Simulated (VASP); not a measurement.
CsCl (CsCl type): single point with PBE0

CsCl (CsCl type):

```
Cs Cl
1.0
     4.20000    0.00000    0.00000
     0.00000    4.20000    0.00000
     0.00000    0.00000    4.20000
Cs Cl
1 1
Direct
  0.00825 0.00825 0.00825
  0.50000 0.50000 0.50000
```

| Property | Result |
| --- | --- |
| Program | VASP 6.6.1 |
| Task | single point |
| Functional | PBE0 |
| Potentials or basis | VASP PAW PBE potentials, release 64 (Cs_sv, Cl) |
| Cutoff | 520 eV |
| k mesh | 4 × 4 × 4 |
| Occupations | fermi-dirac, width 0.05 eV |
| Spin | no spin polarisation |

```json
{
  "Pressure": "-0.4 GPa",
  "Largest force": "0.035 eV/Å",
  "Band gap on the k mesh": "7.05 eV"
}
```

Forces on the atoms (eV/Å):
```
Cs  -0.020 -0.020 -0.020
Cl   0.020  0.020  0.020
```

Levels at points of the mesh, in eV from the valence-band top:
```tsv
k point	band 5	band 6	band 7	band 8	band 9	band 10	band 11	band 12
(0.00, 0.00, 0.00)	-6.17	0.00	0.00	0.00	7.05	7.48	7.48	12.17
(0.50, 0.00, 0.00)	-6.04	-1.12	-0.21	-0.20	8.50	9.50	10.64	11.29
(0.50, 0.50, 0.00)	-5.96	-0.45	-0.45	-0.04	7.96	8.05	10.09	10.10
(0.50, 0.50, 0.50)	-6.66	-1.03	-1.03	-1.03	10.48	10.49	10.49	12.38
```

Wall time 2.5 min on 1 thread of Intel(R) Xeon(R) 6975P-C (Granite Rapids), on a shared host, peak memory 0.19 GiB.

Caveat: the PAW data sets were made with another functional, which shifts forces and pressure a little; spin-orbit coupling is left out, which moves the levels of the heavy elements.
